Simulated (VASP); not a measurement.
# CoSi2: single point with PBE

CoSi2:

```
Co Si
1.0
    -0.00001    2.67996    2.67992
     2.67993   -0.00002    2.67992
     2.67992    2.67996   -0.00002
Co Si
1 2
Direct
  0.00000 0.00000 0.00000
  0.25000 0.25001 0.25000
  0.75000 0.74999 0.75000
```

| Property | Result |
| --- | --- |
| Program | VASP 6.6.1 |
| Task | single point |
| Functional | PBE |
| Potentials or basis | VASP PAW PBE potentials, release 64 (Co, Si) |
| Cutoff | 520 eV |
| k mesh | 12 × 12 × 12 |
| Occupations | gaussian, width 0.15 eV |
| Spin | no spin polarisation |
| Dipole correction | no |
| Further INCAR settings | ALGO = Normal; EDIFF = 1e-07; NBANDS = 16 |

```
Pressure               : -0.1 GPa
Band gap on the k mesh : zero (an odd number of electrons rules out a gap without spin polarisation)
```

Levels at points of the mesh, in eV from the Fermi level:
```tsv
k point	band 6	band 7	band 8	band 9	band 10	band 11	band 12	band 13
(0.00, 0.00, 0.00)	-1.88	0.76	3.42	3.42	3.42	3.47	3.47	3.47
(0.50, 0.00, 0.00)	-1.60	-1.60	-0.45	-0.45	2.71	3.42	3.42	4.35
(0.00, 0.50, 0.00)	-1.60	-1.60	-0.45	-0.45	2.71	3.42	3.42	4.35
(0.50, 0.50, 0.50)	-1.60	-1.60	-0.45	-0.45	2.71	3.42	3.42	4.35
(0.50, 0.50, 0.00)	-1.93	-1.93	-1.88	-1.31	1.58	2.95	8.57	9.58
(0.50, 0.00, 0.50)	-1.93	-1.93	-1.88	-1.31	1.58	2.95	8.57	9.58
```

Run time: 5.3 min on 1 thread of Intel Xeon 8259CL, with other jobs on the host, peak memory 0.39 GiB.

Caveat: the run has no spin polarisation. Spin polarisation is off, so any magnetic state and its effect on volume and gap are missing.
